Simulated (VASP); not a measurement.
Input of a VASP 6.6.1 run:

The input INCAR:

```
PREC = Accurate ; ENCUT = 520
EDIFF = 1E-7 ; ISMEAR = 0
SIGMA = 0.15 ; LREAL = F
LASPH = T ; NELM = 100
ALGO = Normal ; ISIF = 2
LWAVE = F ; LCHARG = T
GGA = PE ; LELF = T
LVHAR = T ; NBANDS = 36
```

KPOINTS

```
regular mesh
0
Gamma
  10 10 10
```

Contents of POSCAR:

```
CoSi
1.0
    4.3643863315      0.0000000000      0.0000000000
    0.0000000000      4.3643863315      0.0000000000
    0.0000000000      0.0000000000      4.4308490675
Co Si
4 4
Direct
    0.1450189122      0.1450189122      0.1450189122
    0.3549810878      0.8549810878      0.6450189122
    0.6450189122      0.3549810878      0.8549810878
    0.8549810878      0.6450189122      0.3549810878
    0.8431597104      0.8431597104      0.8431597104
    0.6568402896      0.1568402896      0.3431597104
    0.3431597104      0.6568402896      0.1568402896
    0.1568402896      0.3431597104      0.6568402896
```

Potentials or basis: VASP PAW PBE potentials, release 64 (Co, Si).

Run with:

```console
$ cat potpaw_PBE.64/Co/POTCAR potpaw_PBE.64/Si/POTCAR > POTCAR
$ mpirun -np 1 vasp_std > vasp.out
```

(1) Estimate the pressure.

(2) Estimate the largest force.

(3) Predict the band gap on the k mesh.

## Answers

(1) 7.2 GPa.

(2) 0.074 eV/Å.

(3) zero (bands 26 and 27 overlap by 0.22 eV).

Caveat: the cell differs from its parent crystal (strain -0.015 along x and y, +0.000 along z); the cell stands under pressure.

The PBE single point behind this (8 atoms in its input) needed 4 min of wall time on one MPI rank of Intel Xeon 6975P-C (Granite Rapids). The host was shared with other jobs.
